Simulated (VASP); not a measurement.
# Cr (Fm-3m) in VASP: further runs

Cr is run at these levels: r2SCAN; tasks: single point.

Everything below comes from runs of VASP 6.6.1. Logs are shortened: lines on timing, memory, paths and dates and some standing lists are left out, and cuts for length are marked.

**1. The cell of the first run**

Symmetry: Fm-3m, No. 225, cubic system. Conventional cell: a = 3.597 Å, b = 3.597 Å, c = 3.597 Å, α = 90.00°, β = 90.00°, γ = 90.00°. Within 3.4 Å of Cr (site symmetry m-3m) lie 12 Cr at 2.54 Å.

This isn't the form of Cr at room conditions, which is bcc.

**2. Single point, r2SCAN, collinear spin, ferromagnetic start**

Input file POSCAR:

```
Cr
1.0
    0.0000000000      1.7983533734      1.7983533734
    1.7983533734      0.0000000000      1.7983533734
    1.7983533734      1.7983533734      0.0000000000
Cr
1
Direct
    0.0000000000      0.0000000000      0.0000000000
```

Input file INCAR.step1:

```
PREC = Accurate
ENCUT = 520
ISMEAR = -1
SIGMA = 0.05
LREAL = F
LASPH = T
NELM = 150
ISPIN = 2
MAGMOM = 1.5
LMAXMIX = 4
NBANDS = 16
GGA = PE
ALGO = Normal
EDIFF = 1E-4
LWAVE = T
LCHARG = F
```

Input file INCAR.step2:

```
PREC = Accurate
ENCUT = 520
EDIFF = 1E-6
ISMEAR = -1
SIGMA = 0.05
LREAL = F
LASPH = T
NELM = 150
ALGO = Normal
ISIF = 2
LWAVE = F
LCHARG = F
ISPIN = 2
MAGMOM = 1.5
LORBIT = 11
LMAXMIX = 4
METAGGA = R2SCAN
LMIXTAU = T
NBANDS = 16
ISTART = 1
```

Input file KPOINTS:

```
regular mesh
0
Gamma
  15 15 15
```

Potentials or basis: VASP PAW PBE potentials, release 64 (Cr_pv).

Run with:

```bash
$ cat potpaw_PBE.64/Cr_pv/POTCAR > POTCAR
$ cp INCAR.step1 INCAR
$ mpirun -np 1 vasp_std > vasp.out
$ cp INCAR.step2 INCAR
$ mpirun -np 1 vasp_std > vasp.out
```

OUTCAR:

```text
PREC = Accurate
   ENCUT = 520
   EDIFF = 1E-6
   ISMEAR = -1
   LREAL = F
   LASPH = T
   NELM = 150
   ISIF = 2
   ISPIN = 2
   LORBIT = 11
   METAGGA = R2SCAN
   ISTART = 1

 ion  position               nearest neighbor table
   1  0.000  0.000  0.000-

  LATTYP: Found a face centered cubic cell.
 ALAT       =     3.5967067468

  Lattice vectors:

 A1 = (   0.0000000000,   1.7983533734,   1.7983533734)
 A2 = (   1.7983533734,   0.0000000000,   1.7983533734)
 A3 = (   1.7983533734,   1.7983533734,   0.0000000000)

Analysis of symmetry for initial positions (statically):
=====================================================================
 Subroutine PRICEL returns:
 Original cell was already a primitive cell.

 Routine SETGRP: Setting up the symmetry group for a
 face centered cubic supercell.

 Subroutine GETGRP returns: Found 48 space group operations
 (whereof 48 operations were pure point group operations)
 out of a pool of 48 trial point group operations.

The static configuration has the point symmetry O_h .

Analysis of symmetry for dynamics (positions and initial velocities):
=====================================================================
 Subroutine PRICEL returns:
 Original cell was already a primitive cell.

 Routine SETGRP: Setting up the symmetry group for a
 face centered cubic supercell.

 Subroutine GETGRP returns: Found 48 space group operations
 (whereof 48 operations were pure point group operations)
 out of a pool of 48 trial point group operations.

The dynamic configuration has the point symmetry O_h .

Analysis of structural, dynamic, and magnetic symmetry:
=====================================================================
 Subroutine PRICEL returns:
 Original cell was already a primitive cell.

 Routine SETGRP: Setting up the symmetry group for a
 face centered cubic supercell.

 Subroutine GETGRP returns: Found 48 space group operations
 (whereof 48 operations were pure point group operations)
 out of a pool of 48 trial point group operations.

The overall configuration has the point symmetry O_h .

 Subroutine INISYM returns: Found 48 space group operations
 (whereof 48 operations are pure point group operations),
 and found     1 'primitive' translations

----------------------------------------------------------------------------------------

                                     Primitive cell

  volume of cell :      11.6320
[... 100 lines left out ...]
   EMIN   =  10.00;   EMAX   =-10.00  energy-range for DOS
   EFERMI =   0.00;   METHOD = LEGACY
   ISMEAR =    -1;   SIGMA  =   0.05  broadening in eV -4-tet -1-fermi 0-gaus
   EFERMI_NEDOS =   21; number of points for ismear=-14 and -15
   IALGO  =     38    algorithm
   IMIX   =      4    mixing-type and parameters
     AMIX     =   0.40;   BMIX     =  1.00
     AMIX_MAG =   1.60;   BMIX_MAG =  1.00
  volume/ion in A,a.u.               =      11.63        78.50
  Fermi-wavevector in a.u.,A,eV,Ry     =   1.654183  3.125953 37.229912  2.736321
  Thomas-Fermi vector in A             =   2.742494
   LORBIT       =     11    0 simple, 1 ext, 2 COOP (PROOUT), +10 PAW based schemes
   METAGGA = R2SCAN    functional components
   LHFCALC =     F    Hartree Fock is set to
   AEXX    =    0.0000 exact exchange contribution
   IVDW    =     0    specifies the selected vdW correction
   LEPSILON=     F    determine dielectric tensor
   LRPA    =     F    only Hartree local field effects (RPA)
 spin polarized calculation
  energy-cutoff  :      520.00
  volume of cell :       11.63
 maximum number of plane-waves:       331
   NGX =  9   NGY =  9   NGZ =  9

 number of electron      12.0000009 magnetization      -0.0003159

 Free energy of the ion-electron system (eV)
  ---------------------------------------------------
  ext. energy  EPLUGINS =         0.00000000
  ---------------------------------------------------
  free energy    TOTEN  =       -14.35693666 eV

  energy without entropy =      -14.34306375  energy(sigma->0) =      -14.35000020

 E-fermi :  10.5786     XC(G=0): -14.9187

 val. band max:       10.5751244768   @ k =  -0.3333   0.1333   0.0000
 cond. band min:      10.5938172949   @ k =   0.2667   0.2000   0.0667
 fundamental gap:      0.0186928181
 Fermi energy:        10.5785622027

 spin component 1

 k-point     1 :       0.0000    0.0000    0.0000
  band No.  band energies     occupation
      1     -33.3831      1.00000
      2     -33.3831      1.00000
      3     -33.3831      1.00000
      4       2.4392      1.00000
      5      10.0916      0.99994
      6      10.0916      0.99994
[... 435 lines left out ...]
      5       9.1907      1.00000
      6      10.6650      0.15068
[... 8 lines left out ...]
     15      43.5633      0.00000
     16      44.3510      0.00000

 [... further k-points ...]

 spin component 2

 k-point     1 :       0.0000    0.0000    0.0000
  band No.  band energies     occupation
      1     -33.3835      1.00000
      2     -33.3835      1.00000
      3     -33.3835      1.00000
      4       2.4391      1.00000
      5      10.0912      0.99994
      6      10.0912      0.99994
[... 435 lines left out ...]
      5       9.1903      1.00000
      6      10.6646      0.15175
[... 8 lines left out ...]
     15      43.5630      0.00000
     16      44.3508      0.00000

 [... further k-points ...]

------------------------ aborting loop because EDIFF is reached ----------------------------------------

  FORCE on cell =-STRESS in cart. coord.  units (eV):
  Direction    XX          YY          ZZ          XY          YZ          ZX
  --------------------------------------------------------------------------------------
  -------------------------------------------------------------------------------------
  Total        0.0517342      0.0517342      0.0517342     -0.0000000      0.0000000     -0.0000000
  in kB        7.1257886      7.1257886      7.1257886     -0.0000000      0.0000000     -0.0000000
  external PRESSURE =       7.1257886 kB  Pullay stress =       0.0000000 kB

 VOLUME and BASIS-vectors are now :
 -----------------------------------------------------------------------------
  energy-cutoff  :      520.00
  volume of cell :       11.63
      direct lattice vectors                 reciprocal lattice vectors
     0.000000000  1.798353373  1.798353373    -0.278032119  0.278032119  0.278032119
     1.798353373  0.000000000  1.798353373     0.278032119 -0.278032119  0.278032119
     1.798353373  1.798353373  0.000000000     0.278032119  0.278032119 -0.278032119

 POSITION                                       TOTAL-FORCE (eV/Angst)
 -----------------------------------------------------------------------------------
      0.00000      0.00000      0.00000        -0.000000     -0.000000     -0.000000
 -----------------------------------------------------------------------------------
    total drift:                                0.000000     -0.000000      0.000000

  FREE ENERGIE OF THE ION-ELECTRON SYSTEM (eV)
  ---------------------------------------------------
  free  energy   TOTEN  =       -14.3569366624 eV

  energy  without entropy=      -14.3430637452  energy(sigma->0) =      -14.35000020

 total charge

# of ion       s       p       d       tot
------------------------------------------
    1        0.707   6.404   4.177  11.288

 magnetization (x)

# of ion       s       p       d       tot
------------------------------------------
    1       -0.000  -0.000  -0.000  -0.000
```

OUTCAR.step1:

```text
PREC = Accurate
   ENCUT = 520
   ISMEAR = -1
   LREAL = F
   LASPH = T
   NELM = 150
[... 1148 lines left out ...]

 POSITION                                       TOTAL-FORCE (eV/Angst)
 -----------------------------------------------------------------------------------
      0.00000      0.00000      0.00000        -0.000000     -0.000000     -0.000000
 -----------------------------------------------------------------------------------
    total drift:                                0.000000      0.000000      0.000000

  FREE ENERGIE OF THE ION-ELECTRON SYSTEM (eV)
  ---------------------------------------------------
  free  energy   TOTEN  =        -9.1262692007 eV

  energy  without entropy=       -9.1116700986  energy(sigma->0) =       -9.11896965
```

Run time: 2.4 min. Hardware: 1 thread of Intel Xeon Platinum 8259CL at 2.50GHz (Skylake/Cascade Lake), shared host; peak memory 0.16 GiB.

What came out:

```
Free energy                                           : -14.3569 eV
Pressure                                              : 0.7 GPa
Band gap on the k mesh                                : zero (filled and empty bands overlap)
Net moment                                            : 0.00 μB per cell
Valence electrons inside the program's atomic spheres : Cr 11.29
```

Caveat: the moments typed at the start vanished in this run; the PAW data sets were made with another functional, which shifts forces and pressure a little.

**3. Single point, r2SCAN, collinear spin, ferromagnetic start (10.24 Å³/atom)**

This run uses another cell than the first one, of 10.24 Å³/atom.

Input file POSCAR:

```
Cr
1.0
    0.0000000000      1.7233332127      1.7233332127
    1.7233332127      0.0000000000      1.7233332127
    1.7233332127      1.7233332127      0.0000000000
Cr
1
Direct
    0.0000000000      0.0000000000      0.0000000000
```

INCAR.step1 is that of step 2.

INCAR.step2 is that of step 2.

Input file KPOINTS:

```
regular mesh
0
Gamma
  17 17 17
```

Potentials or basis: VASP PAW PBE potentials, release 64 (Cr_pv).

Run with:

```bash
$ cat potpaw_PBE.64/Cr_pv/POTCAR > POTCAR
$ cp INCAR.step1 INCAR
$ mpirun -np 1 vasp_std > vasp.out
$ cp INCAR.step2 INCAR
$ mpirun -np 1 vasp_std > vasp.out
```

Run time: 2.8 min. Hardware: 1 thread of Intel Xeon Platinum 8259CL at 2.50GHz (Skylake/Cascade Lake), shared host; peak memory 0.16 GiB.

Results (log left out):

```yaml
Free_energy: -14.1833 eV
Pressure: 43.5 GPa
Band_gap_on_the_k_mesh: zero (filled and empty bands overlap)
Net_moment: 0.00 μB per cell
Valence_electrons_inside_the_program's_atomic_spheres: Cr 11.56
```

Levels at points of the mesh, in eV from the Fermi level:
Spin up:
```
           k point  band 4  band 5  band 6  band 7  band 8  band 9
(0.00, 0.00, 0.00)   -8.52   -0.61   -0.61   -0.61    1.83    1.83
```
Spin down:
| k point | band 3 | band 4 | band 5 | band 6 | band 7 | band 8 | band 9 | band 10 |
| --- | --- | --- | --- | --- | --- | --- | --- | --- |
| (0.00, 0.00, 0.00) | -43.69 | -8.52 | -0.61 | -0.61 | -0.61 | 1.83 | 1.83 | 3.96 |

Caveat: the cell stands under pressure; the moments typed at the start vanished in this run; the PAW data sets were made with another functional, which shifts forces and pressure a little.

**4. Single point, r2SCAN, collinear spin, ferromagnetic start (10.70 Å³/atom)**

This run uses another cell than the first one, of 10.70 Å³/atom.

Input file POSCAR:

```
Cr
1.0
    0.0000000000      1.7490583966      1.7490583966
    1.7490583966      0.0000000000      1.7490583966
    1.7490583966      1.7490583966      0.0000000000
Cr
1
Direct
    0.0000000000      0.0000000000      0.0000000000
```

Input file INCAR.step1:

```
SYSTEM = Cr
  ALGO = Normal
  EDIFF = 1E-4
  ENCUT = 520
  GGA = PE
  ISMEAR = -1
  ISPIN = 2
  LASPH = .True.
  LCHARG = .False.
  LMAXMIX = 4
  LREAL = .False.
  LWAVE = .True.
  MAGMOM = 1.5
  NBANDS = 16
  NELM = 150
  PREC = Accurate
  SIGMA = 0.05
```

Input file INCAR.step2:

```
SYSTEM = Cr
  ALGO = Normal
  EDIFF = 1E-6
  ENCUT = 520
  ISIF = 2
  ISMEAR = -1
  ISPIN = 2
  ISTART = 1
  LASPH = .True.
  LCHARG = .True.
  LELF = .True.
  LMAXMIX = 4
  LMIXTAU = .True.
  LORBIT = 11
  LREAL = .False.
  LVHAR = .True.
  LWAVE = .False.
  MAGMOM = 1.5
  METAGGA = R2SCAN
  NBANDS = 16
  NELM = 150
  PREC = Accurate
  SIGMA = 0.05
```

Input file KPOINTS:

```
k-points
0
Gamma
  17 17 17
  0 0 0
```

Run with:

```bash
$ cat potpaw_PBE.64/Cr_pv/POTCAR > POTCAR
$ cp INCAR.step1 INCAR
$ mpirun -np 1 vasp_std > vasp.out
$ cp INCAR.step2 INCAR
$ mpirun -np 1 vasp_std > vasp.out
```

Wall time 3.1 min (1 thread of Intel Xeon Platinum 8259CL at 2.50GHz (Skylake/Cascade Lake), shared host); peak memory 0.16 GiB.

The run converged. Its results:

* Free energy: -14.2838 eV
* Pressure: 26.3 GPa
* Band gap on the k mesh: zero (filled and empty bands overlap)
* Net moment: 0.00 μB per cell
* Valence electrons inside the program's atomic spheres: Cr 11.46

Levels at points of the mesh, in eV from the Fermi level:
Spin up:
| k point | band 2 | band 3 | band 4 | band 5 | band 6 | band 7 | band 8 | band 9 | band 10 | band 11 |
| --- | --- | --- | --- | --- | --- | --- | --- | --- | --- | --- |
| (0.00, 0.00, 0.00) | -43.79 | -43.79 | -8.40 | -0.57 | -0.57 | -0.57 | 1.74 | 1.74 | 3.80 | 21.02 |
Spin down:
```csv
k point,band 3,band 4,band 5,band 6,band 7,band 8,band 9,band 10
"(0.00, 0.00, 0.00)",-43.79,-8.40,-0.57,-0.57,-0.57,1.74,1.74,3.80
```

Caveat: the cell stands under pressure; the moments typed at the start vanished in this run; the PAW data sets were made with another functional, which shifts forces and pressure a little.

The gap in the log of VASP goes by the Fermi energy; the results here count the filled bands.